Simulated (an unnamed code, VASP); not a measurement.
# One calculation of Ga4AsP3, two programs

File INCAR:

```
SYSTEM = Ga4AsP3
PREC     = Accurate       ! precision mode
ENCUT    = 520            ! plane-wave cutoff, eV
EDIFF    = 1E-6           ! SCF threshold, eV
ISMEAR   = 0              ! smearing method
SIGMA    = 0.1            ! smearing width, eV
LREAL    = .False.        ! projectors in reciprocal space
LASPH    = .True.         ! aspherical terms in the spheres
NELM     = 60             ! most SCF steps
ALGO     = Normal         ! electronic algorithm
ISIF     = 2              ! what is computed and relaxed
LWAVE    = .False.        ! write WAVECAR
LCHARG   = .True.         ! write CHGCAR
GGA      = PE             ! functional
LELF     = .True.         ! ELF
LVHAR    = .True.       
NBANDS   = 46             ! bands
```

KPOINTS

```
regular mesh
0
Gamma
  4 4 4
  0 0 0
```

File POSCAR:

```
Ga4AsP3
1.0
    5.4080245900      0.0000000000      0.0000000000
    0.0000000000      5.4080245900      0.0000000000
    0.0000000000      0.0000000000      5.4080245900
Ga P As
4 3 1
Direct
    0.7500000000      0.7500000000      0.7500000000
    0.7500000000      0.2500000000      0.2500000000
    0.2500000000      0.7500000000      0.2500000000
    0.2500000000      0.2500000000      0.7500000000
    0.5000000000      0.5000000000      0.0000000000
    0.5000000000      0.0000000000      0.5000000000
    0.0000000000      0.5000000000      0.5000000000
    0.0000000000      0.0000000000      0.0000000000
```

Input for the unnamed code:

```yaml
crystal:
  lattice:
    - [5.40802459, 0.0, 0.0]
    - [0.0, 5.40802459, 0.0]
    - [0.0, 0.0, 5.40802459]
  atoms:
    - { symbol: Ga, position: [0.75, 0.75, 0.75] }
    - { symbol: Ga, position: [0.75, 0.25, 0.25] }
    - { symbol: Ga, position: [0.25, 0.75, 0.25] }
    - { symbol: Ga, position: [0.25, 0.25, 0.75] }
    - { symbol: P, position: [0.5, 0.5, 0.0] }
    - { symbol: P, position: [0.5, 0.0, 0.5] }
    - { symbol: P, position: [0.0, 0.5, 0.5] }
    - { symbol: As, position: [0.0, 0.0, 0.0] }
basis:
  ecutwfc: 420
kpoints:
  mp_grid: { grid: [4, 4, 4] }
hamiltonian:
  xc: pbe
scf:
  occupations: { method: gaussian, width: 0.1 }
  lower_state_search: "off"
output:
  forces: true
  stress: true
  eigenvalues: true
```

Alike in both runs: task single point; functional PBE; k mesh 4 × 4 × 4; occupations gaussian, width 0.1 eV; no spin polarisation.

```csv
,VASP,unnamed code
version,VASP 6.6.1,unnamed code
potentials or method,"VASP PAW PBE potentials, release 64 (Ga_d, P, As)","scalar-relativistic, plane waves, PAW"
plane-wave cutoff (eV),520,420
valence electrons in the cell,72,82
```

```tsv
	VASP	unnamed code	unnamed code less VASP
gap on the k mesh at the Fermi level (eV)	1.50	1.50	0.000
least direct gap on the mesh (eV)	1.50	1.50	0.000
pressure (GPa)	7.7	7.7	-0.02
```

The functional is the same, so the differences come from potentials, cutoffs and numerics. VASP's potentials hold 72 valence electrons a cell and the unnamed code's 82, so a difference there can come from the potentials and not from the codes.

Run times:

- unnamed code: 3.6 s of wall time on 1 thread of an Intel Xeon 6975P-C (Granite Rapids), started by `dft run input.yaml --threads 1 --pin off --max-ram 2560MiB --backend cpu --events-out ev --progress --plain --runs-dir out`.

Each run was timed once on a host shared with other jobs, which can slow it. A run may also have computed things that aren't shown. The unnamed code was a development build.
